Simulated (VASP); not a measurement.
Input of a VASP 6.6.1 run:

File INCAR:

```
  PREC = Accurate
  ENCUT = 500
  EDIFF = 1E-6
  ISMEAR = 0
  SIGMA = 0.05
  LREAL = F
  LASPH = T
  NELM = 120
  ALGO = Normal
  ISIF = 2
  LWAVE = F
  LCHARG = F
  GGA = RP
  IVDW = 13
  NBANDS = 17
  GGA_COMPAT = F
```

KPOINTS

```
Automatic mesh
0
Gamma
  8 8 8
```

The input POSCAR:

```
PbS
1.0
    0.0000000000      2.9907660764      2.9907660764
    2.9907660764      0.0000000000      2.9907660764
    2.9907660764      2.9907660764      0.0000000000
Pb S
1 1
Direct
    0.5000000000      0.5000000000      0.5000000000
    0.0000000000      0.0000000000      0.0000000000
```

Potentials or basis: VASP PAW PBE potentials, release 64 (Pb_d, S).

Launch:

```bash
$ cat potpaw_PBE.64/Pb_d/POTCAR potpaw_PBE.64/S/POTCAR > POTCAR
$ mpirun -np 1 vasp_std > vasp.out
```

(1) What does it give for the band gap on the k mesh?

(2) Estimate the dispersion energy per atom.

Answers

(1) 0.55 eV.

(2) -0.697 eV.

Caveat: spin-orbit coupling is left out, which moves the levels of the heavy elements.

Timing: the RPBE+D4 single point behind this (2 atoms in its input) took 24 s on one MPI rank of Intel Xeon (Emerald Rapids). The host was shared, so the time is rough.
